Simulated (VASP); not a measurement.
Set up this calculation in VASP 6.6.1, as the native input.

| Item | Value |
| --- | --- |
| Task | electric field gradients |
| Functional | r2SCAN |
| Potentials or basis | VASP PAW PBE potentials, release 64 (B) |
| Cutoff | 520 eV |
| k mesh | 18 × 18 × 18 |
| Occupations | fermi-dirac, width 0.08 eV |
| Spin | no spin polarisation |
| Dipole correction | no |
| Further INCAR settings | ALGO = Normal; EDIFF = 1e-08; NBANDS = 8 |

Crystal: B.

```xyz
1
Lattice="-1.1538 1.1538 1.1538 1.1538 -1.1538 1.1538 1.1538 1.1538 -1.1538" Properties=species:S:1:pos:R:3 pbc="T T T"
B     0.0000    0.0000    0.0000
```

These files were run (other wordings do the same):

POSCAR

```
B
1.0
   -1.1538004908      1.1538004908      1.1538004908
    1.1538004908     -1.1538004908      1.1538004908
    1.1538004908      1.1538004908     -1.1538004908
B
1
Direct
    0.0000000000      0.0000000000      0.0000000000
```

INCAR.step1

```
SYSTEM = B
ALGO     = Normal         ! electronic algorithm
EDIFF    = 1E-4           ! SCF threshold, eV
ENCUT    = 520            ! plane-wave cutoff, eV
GGA      = PE             ! functional
ISMEAR   = -1             ! smearing method
LASPH    = .TRUE.         ! aspherical terms in the spheres
LCHARG   = .FALSE.        ! write CHGCAR
LREAL    = .FALSE.        ! projectors in reciprocal space
LWAVE    = .TRUE.         ! write WAVECAR
NBANDS   = 8              ! bands
NELM     = 80             ! most SCF steps
PREC     = Accurate       ! precision mode
SIGMA    = 0.08           ! smearing width, eV
```

INCAR.step2

```
SYSTEM = B
ALGO     = Normal         ! electronic algorithm
EDIFF    = 1E-8           ! SCF threshold, eV
ENCUT    = 520            ! plane-wave cutoff, eV
ISIF     = 2              ! what is computed and relaxed
ISMEAR   = -1             ! smearing method
ISTART   = 1            
LASPH    = .TRUE.         ! aspherical terms in the spheres
LCHARG   = .FALSE.        ! write CHGCAR
LEFG     = .TRUE.       
LMIXTAU  = .TRUE.       
LREAL    = .FALSE.        ! projectors in reciprocal space
LWAVE    = .FALSE.        ! write WAVECAR
METAGGA  = R2SCAN         ! meta-GGA
NBANDS   = 8              ! bands
NELM     = 80             ! most SCF steps
PREC     = Accurate       ! precision mode
SIGMA    = 0.08           ! smearing width, eV
```

KPOINTS

```
k-points
0
G
  18 18 18
  0 0 0
```

Potentials or basis: VASP PAW PBE potentials, release 64 (B).

Launch:

```bash
$ cat potpaw_PBE.64/B/POTCAR > POTCAR
$ cp INCAR.step1 INCAR
$ mpirun -np 1 vasp_std > vasp.out
$ cp INCAR.step2 INCAR
$ mpirun -np 1 vasp_std > vasp.out
```

Results of the run:

The pressure is -4.2 GPa.

Caveat: without QUAD_EFG the Cq values of the log hold for a quadrupole moment of 1 mb, not for the nuclei; the PAW data sets were made with another functional, which shifts forces and pressure a little.

Run time: 25 s on 1 thread of Intel(R) Xeon(R) Platinum 8259CL CPU @ 2.50GHz (Skylake/Cascade Lake) (shared host), peak memory 0.11 GiB.
